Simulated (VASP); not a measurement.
Runs of VASP 6.6.1 on C. The structure is that of space group R-3m (No. 166), or close to it. The cells are those of the table. 

```csv
cell,pressure (GPa)
"a = 6.880 Å, angles 21.0°, 4 atoms",-11.4
"a = 7.083 Å, angles 20.3°, 4 atoms",-11.3
"a = 7.088 Å, angles 20.6°, 4 atoms",(b)
"a = 7.283 Å, angles 19.5°, 4 atoms",0.2
"a = 6.986 Å, angles 20.9°, 4 atoms",-21.4
"a = 7.279 Å, angles 19.2°, 4 atoms",13.6
"a = 7.185 Å, angles 20.1°, 4 atoms",-11.2
"a = 7.177 Å, angles 19.5°, 4 atoms",(a)
"a = 7.287 Å, angles 19.8°, 4 atoms",-11.1
```

Alike in all rows: task single point; level PBE+D3(BJ); potentials or basis VASP PAW PBE potentials, release 64 (C); no spin polarisation; k mesh 18 × 18 × 18; cutoff (eV) 520; smearing gaussian 0.03 eV.

Estimate the missing entries.

(a) 13.9; (b) -21.2.

Caveats: the stress differs along the axes, from -1 to 21 GPa (at least some runs); the stress differs along the axes, from -18 to 1 GPa (at least some runs); the stress differs along the axes, from -17 to 0 GPa (at least some runs); the stress differs along the axes, from -32 to 0 GPa (at least some runs); the stress differs along the axes, from -32 to 1 GPa (at least some runs); the stress differs along the axes, from -17 to -0 GPa (at least some runs); the stress differs along the axes, from -16 to -1 GPa (at least some runs).

Timing: 9 timed runs behind this (PBE+D3(BJ) single point; inputs of 4 atoms) needed 16 to 68 min of wall time each (median 31 min), on one MPI rank of various Intel Xeon processors. Launch command: `mpirun -np 1 vasp_std > vasp.out`. The hosts were shared with other jobs.
